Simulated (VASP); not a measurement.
# Si6O11 (a cell with a defect) in VASP: single point with PBE

Aim: the single point of Si6O11 (a cell with a defect) with PBE.

All numbers are computed with VASP 6.6.1; they aren't measurements. Logs are shortened: lines on timing, memory, paths and dates and some standing lists are left out, and cuts for length are marked.

## (1) The cell of the first run

The cell holds a defect, 34 atoms: a = 7.454 Å, b = 7.454 Å, c = 10.042 Å, α = 70.32°, β = 70.32°, γ = 71.37°.

## (2) Single point, PBE

Contents of INCAR:

```
SYSTEM = Si6O11
PREC = Accurate
ENCUT = 520
EDIFF = 1E-6
ISMEAR = -1
SIGMA = 0.01
LREAL = Auto
LASPH = .True.
NELM = 120
ALGO = Normal
ISIF = 2
LWAVE = .False.
LCHARG = .False.
GGA = PE
NELECT = 177.0
NBANDS = 113
GGA_COMPAT = .False.
```

Contents of KPOINTS:

```
Automatic mesh
0
Gamma
  1 1 1
  0.25 0.25 0.25
```

Contents of POSCAR:

```
Si6O11
1.0
   -2.5104095144      4.3481568267      5.5092742089
    5.0208190287      0.0000000000      5.5092742089
    5.0208190287      8.6963136534      0.0000000000
Si O
12 22
Direct
    0.4170785697      0.9437219906      0.0220328596
    0.8339154069      0.5063667648      0.3045869953
    0.0253198732     -0.0601555790      0.2336677830
    0.4939479048      0.5058648070      0.0112916735
    0.1050533903      0.5616827543      0.4599509212
    0.5818198350      0.0903744591      0.2042630122
    0.4128268609      0.9199577963      0.5323963102
    0.9004392766      0.4212975080      0.7949828141
    0.0035616761     -0.0134053207      0.7678084589
    0.5172177331      0.4897588245      0.4913134669
    0.0752302940      0.5649707277      0.9742867927
    0.6110587641      0.0659518129      0.6911423924
    0.0186208979      0.4855581831      0.3620367358
    0.5589574657      0.9908409558      0.0916338054
    0.0845810395      0.7999670051      0.3774798075
    0.5705870862      0.3225215228      0.1403170164
    0.1823680825      0.0337497317      0.1013327629
    0.3386715037      0.4653480866      0.4447364015
    0.8075751744      0.9824824870      0.2286083429
    0.4454947736      0.7083879757      0.0594907986
    0.4280183277      0.0396653772      0.3615041563
    0.9015688092      0.5297736191      0.1325357621
    0.0386038065      0.4556311741      0.8753187820
    0.5713428365      0.9569641969      0.5925351534
    0.0456290414      0.8005820499      0.9056786335
    0.6031355540      0.2974144067      0.6061493177
    0.1934282876     -0.0045423800      0.6279284792
    0.6675114195      0.5120158398      0.8590062149
    0.2939859255      0.4745623299      0.9983360937
    0.8296941989      0.9627593460      0.7153385545
    0.4626726411      0.6857186717      0.5443213717
    0.9354663020      0.1855092051      0.8230692272
    0.4495380131      0.0498806284      0.8491402711
    0.9667048353      0.5301970488      0.6224266217
```

Potentials or basis: VASP PAW PBE potentials, release 64 (Si, O).

Command:

```sh
> cat potpaw_PBE.64/Si/POTCAR potpaw_PBE.64/O/POTCAR > POTCAR
> mpirun -np 1 vasp_std > vasp.out
```

OUTCAR:

```text
SYSTEM = Si6O11
   PREC = Accurate
   ENCUT = 520
   EDIFF = 1E-6
   ISMEAR = -1
   LREAL = Auto
   LASPH = .True.
   NELM = 120
   ISIF = 2
   GGA = PE
   NELECT = 177.0

 ion  position               nearest neighbor table
   1  0.417  0.944  0.022-  33 1.62  14 1.62  20 1.62  17 1.68   3 2.98  12 3.09   6 3.13
   2  0.834  0.506  0.305-  22 1.59  13 1.61  10 2.48   5 3.13
   3  0.025  0.940  0.234-  19 1.57  17 1.57  15 1.58   1 2.98   5 3.00
   4  0.494  0.506  0.011-  29 1.63  20 1.63  28 1.63  16 1.64   6 3.05   8 3.09  11 3.14
   5  0.105  0.562  0.460-  34 1.59  18 1.63  13 1.66  15 1.67   3 3.00  10 3.05   2 3.13
   6  0.582  0.090  0.204-  21 1.61  16 1.62  14 1.62  19 1.68   4 3.05   7 3.08   1 3.13
   7  0.413  0.920  0.532-  27 1.62  24 1.62  21 1.63  31 1.64   6 3.08  12 3.11
   8  0.900  0.421  0.795-  34 1.62  23 1.63  32 1.63  28 1.64   4 3.09  11 3.14
   9  0.004  0.987  0.768-  27 1.62  32 1.63  30 1.63  25 1.63  12 3.10  11 3.12
  10  0.517  0.490  0.491-  31 1.61  26 1.61  18 1.63   2 2.48   5 3.05  12 3.12
  11  0.075  0.565  0.974-  23 1.61  29 1.62  25 1.63  22 1.68   9 3.12   8 3.14   4 3.14
  12  0.611  0.066  0.691-  24 1.62  30 1.63  33 1.63  26 1.64   1 3.09   9 3.10   7 3.11  10 3.12

  13  0.019  0.486  0.362-   2 1.61   5 1.66
  14  0.559  0.991  0.092-   1 1.62   6 1.62
  15  0.085  0.800  0.377-   3 1.58   5 1.67
  16  0.571  0.323  0.140-   6 1.62   4 1.64
  17  0.182  0.034  0.101-   3 1.57   1 1.68
  18  0.339  0.465  0.445-  10 1.63   5 1.63
[... 14 lines left out ...]
  33  0.450  0.050  0.849-   1 1.62  12 1.63
  34  0.967  0.530  0.622-   5 1.59   8 1.62

  LATTYP: Found a base centered monoclinic cell.
 ALAT       =    12.1085520585
 B/A-ratio  =     0.7181959999
 C/A-ratio  =     0.8293013078
 COS(beta)  =    -0.4146506539

  Lattice vectors:

 A1 = (   2.5104095144,  -4.3481568267,  -5.5092742089)
 A2 = (  -5.0208190287,   0.0000000000,  -5.5092742089)
 A3 = (   5.0208190287,   8.6963136534,   0.0000000000)

Analysis of symmetry for initial positions (statically):
=====================================================================
 Subroutine PRICEL returns:
 Original cell was already a primitive cell.

 Routine SETGRP: Setting up the symmetry group for a
 base centered monoclinic supercell.

 Subroutine GETGRP returns: Found  1 space group operations
 (whereof  1 operations were pure point group operations)
 out of a pool of  4 trial point group operations.

The static configuration has the point symmetry C_1 .

Analysis of symmetry for dynamics (positions and initial velocities):
=====================================================================
 Subroutine PRICEL returns:
[... 156 lines left out ...]
   ISYM   =      2    0-nonsym 1-usesym 2-fastsym
   POTIM  = 0.5000    time-step for ionic-motion
   TEBEG  =    0.0;   TEEND  =   0.0 temperature during run
   PSTRESS=    0.0 pullay stress
   NELECT =     177.0000    total number of electrons
   NUPDOWN=      -1.0000    fix difference up-down
   EMIN   =  10.00;   EMAX   =-10.00  energy-range for DOS
   EFERMI =   0.00;   METHOD = LEGACY
   ISMEAR =    -1;   SIGMA  =   0.01  broadening in eV -4-tet -1-fermi 0-gaus
   EFERMI_NEDOS =   21; number of points for ismear=-14 and -15
   IALGO  =     38    algorithm
   IMIX   =      4    mixing-type and parameters
     AMIX     =   0.40;   BMIX     =  1.00
     AMIX_MAG =   1.60;   BMIX_MAG =  1.00
  volume/ion in A,a.u.               =      14.15        95.49
  Fermi-wavevector in a.u.,A,eV,Ry     =   1.173063  2.216767 18.722650  1.376076
  Thomas-Fermi vector in A             =   2.309482
   LORBIT       =      0    0 simple, 1 ext, 2 COOP (PROOUT), +10 PAW based schemes
   GGA     = PE    functional components
   LHFCALC =     F    Hartree Fock is set to
   AEXX    =    0.0000 exact exchange contribution
   IVDW    =     0    specifies the selected vdW correction
   LEPSILON=     F    determine dielectric tensor
   LRPA    =     F    only Hartree local field effects (RPA)
 non-spin polarized calculation
  energy-cutoff  :      520.00
  volume of cell :      481.10
 maximum number of plane-waves:     12934
 NGX is ok and might be reduce to    56

 number of electron     176.9999999 magnetization

 Free energy of the ion-electron system (eV)
  ---------------------------------------------------
  ext. energy  EPLUGINS =         0.00000000
  ---------------------------------------------------
  free energy    TOTEN  =      -269.32302558 eV

  energy without entropy =     -269.30858459  energy(sigma->0) =     -269.31580509

 E-fermi :   0.3645     XC(G=0):  -8.5616

 val. band max:        0.3643540557   @ k =   0.2500   0.2500   0.2500
 cond. band min:       4.4612743894   @ k =   0.2500   0.2500   0.2500
 fundamental gap:      4.0969203337
 Fermi energy:         0.3645350405

 k-point     1 :       0.2500    0.2500    0.2500
  band No.  band energies     occupation
      1     -19.0409      2.00000
      2     -18.5604      2.00000
      3     -18.4618      2.00000
      4     -18.3294      2.00000
      5     -18.2196      2.00000
      6     -17.9961      2.00000
[... 92 lines left out ...]
     99       9.2203      0.00000
    100       9.2772      0.00000
 [bands above 100 left out]

------------------------ aborting loop because EDIFF is reached ----------------------------------------

  FORCE on cell =-STRESS in cart. coord.  units (eV):
  Direction    XX          YY          ZZ          XY          YZ          ZX
  --------------------------------------------------------------------------------------
  -------------------------------------------------------------------------------------
  Total      -25.0128788    -22.0256829    -25.2746257      0.8634787     -1.0108389      3.0121229
  in kB      -83.2990624    -73.3509625    -84.1707444      2.8755973     -3.3663430     10.0311131
  external PRESSURE =     -80.2735898 kB  Pullay stress =       0.0000000 kB

 VOLUME and BASIS-vectors are now :
 -----------------------------------------------------------------------------
  energy-cutoff  :      520.00
  volume of cell :      481.10
      direct lattice vectors                 reciprocal lattice vectors
    -2.510409514  4.348156827  5.509274209    -0.099585346  0.057495626  0.090756056
     5.020819029  0.000000000  5.509274209     0.099585346 -0.057495626  0.090756056
     5.020819029  8.696313653  0.000000000     0.049792673  0.086243439 -0.045378028

 POSITION                                       TOTAL-FORCE (eV/Angst)
 -----------------------------------------------------------------------------------
      3.80184      2.00513      7.49702         0.007872     -0.007982      0.025424
      1.97818      6.27478      7.38398         0.021242     -0.024994     -0.051307
      5.82843      2.14214      5.31735         0.040971     -0.043143     -0.012024
      1.35654      2.24596      5.50824         0.006715      0.014736      0.003434
      4.86571      4.45667      3.67323        -0.027177     -0.003788     -0.012411
      0.01872      4.30618      3.70330        -0.039515      0.030569      0.030802
[... 26 lines left out ...]
      3.38530      9.33905      2.75143        -0.006604     -0.001243      0.001922
      3.36029      9.61620      8.24684         0.002798      0.042442     -0.015232
 -----------------------------------------------------------------------------------
    total drift:                               -0.015054     -0.002698     -0.002151

  FREE ENERGIE OF THE ION-ELECTRON SYSTEM (eV)
  ---------------------------------------------------
  free  energy   TOTEN  =      -269.3230255789 eV

  energy  without entropy=     -269.3085845924  energy(sigma->0) =     -269.31580509
```

It took 4.3 min on 1 thread of Intel Xeon 8481C, shared host; peak memory 0.51 GiB.

What came out:

- Free energy: -269.3230 eV
- Largest force: 0.067 eV/Å

Forces in eV/Å, atoms in the order of the input:
```
Si   0.008 -0.008  0.025
Si   0.021 -0.025 -0.051
Si   0.041 -0.043 -0.012
Si   0.007  0.015  0.003
Si  -0.027 -0.004 -0.012
Si  -0.040  0.031  0.031
Si  -0.027 -0.009 -0.008
Si   0.013 -0.015  0.007
Si  -0.001  0.002 -0.003
Si  -0.030 -0.013  0.055
Si   0.009  0.031 -0.032
Si  -0.002 -0.010  0.016
O    0.024  0.010  0.003
O    0.016  0.004  0.005
O   -0.002  0.058 -0.016
O    0.001 -0.015 -0.004
O   -0.048 -0.005  0.047
O    0.016  0.008  0.011
O    0.034 -0.036 -0.032
O   -0.008 -0.023 -0.016
O   -0.008  0.011  0.006
O   -0.016 -0.010  0.018
O   -0.001 -0.014  0.002
O    0.015 -0.013 -0.001
O   -0.018  0.004  0.000
O   -0.016  0.012 -0.037
O    0.006  0.021 -0.026
O   -0.001  0.013 -0.003
O    0.012  0.000  0.019
O    0.016  0.000  0.005
O    0.010 -0.008  0.008
O   -0.002 -0.010  0.006
O   -0.007 -0.001  0.002
O    0.003  0.042 -0.015
```

Caveat: the k points lie up to 0.92 Å⁻¹ apart, too coarse for converged energies and pressures of a metal; the cell carries a net charge on a neutralising background, which shifts energy and pressure; the cell is charged against a uniform background, so pressure and absolute levels hang on convention; an odd number of electrons without spin polarisation forces a metal; a magnetic or distorted state may lie lower.
